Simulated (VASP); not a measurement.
Set up this calculation in VASP 6.6.1, as the native input.

```yaml
Task: single point
Functional: PBE
Potentials_or_basis: VASP PAW PBE potentials, release 64 (Si, Ni)
Cutoff: 520 eV
k_mesh: 10 × 10 × 6
Occupations: gaussian, width 0.1 eV
Spin: no spin polarisation
Dipole_correction: no
Further_INCAR_settings: ALGO = Normal; EDIFF = 1e-06; NBANDS = 27
```

The structure of Si2Ni lies in POSCAR:

```
Si2Ni
1.0
    3.5331976157      0.0000000000      0.0000000000
    0.0000000000      3.5331976157      0.0000000000
    0.0000000000      0.0000000000      6.2192112425
Si Ni
4 2
Direct
    0.0000000000      0.0000000000      0.0000000000
    0.5000000000      0.5000000000      0.0000000000
    0.0000000000      0.5000000000      0.3802267991
    0.5000000000      0.0000000000      0.6197732009
    0.0000000000      0.5000000000      0.7516055638
    0.5000000000      0.0000000000      0.2483944362
```

These files were run (other wordings do the same):

INCAR

```
SYSTEM = Si2Ni
  ALGO = Normal
  EDIFF = 1E-6
  ENCUT = 520
  GGA = PE
  ISIF = 2
  ISMEAR = 0
  LASPH = .True.
  LCHARG = .False.
  LREAL = .False.
  LWAVE = .False.
  NBANDS = 27
  NELM = 80
  PREC = Accurate
  SIGMA = 0.1
```

KPOINTS

```
k-points
0
Gamma
  10 10 6
  0 0 0
```

Potentials or basis: VASP PAW PBE potentials, release 64 (Si, Ni).

Run with:

```console
$ cat potpaw_PBE.64/Si/POTCAR potpaw_PBE.64/Ni/POTCAR > POTCAR
$ mpirun -np 1 vasp_std > vasp.out
```

It gave:

| Property | Result |
| --- | --- |
| Pressure | 0.0 GPa |
| Largest force | 0.019 eV/Å |
| Band gap on the k mesh | zero (bands 18 and 19 overlap by 1.98 eV) |

Run time: 84 s on 1 thread of Intel(R) Xeon(R) 6975P-C (Granite Rapids), on a shared host, peak memory 0.28 GiB.
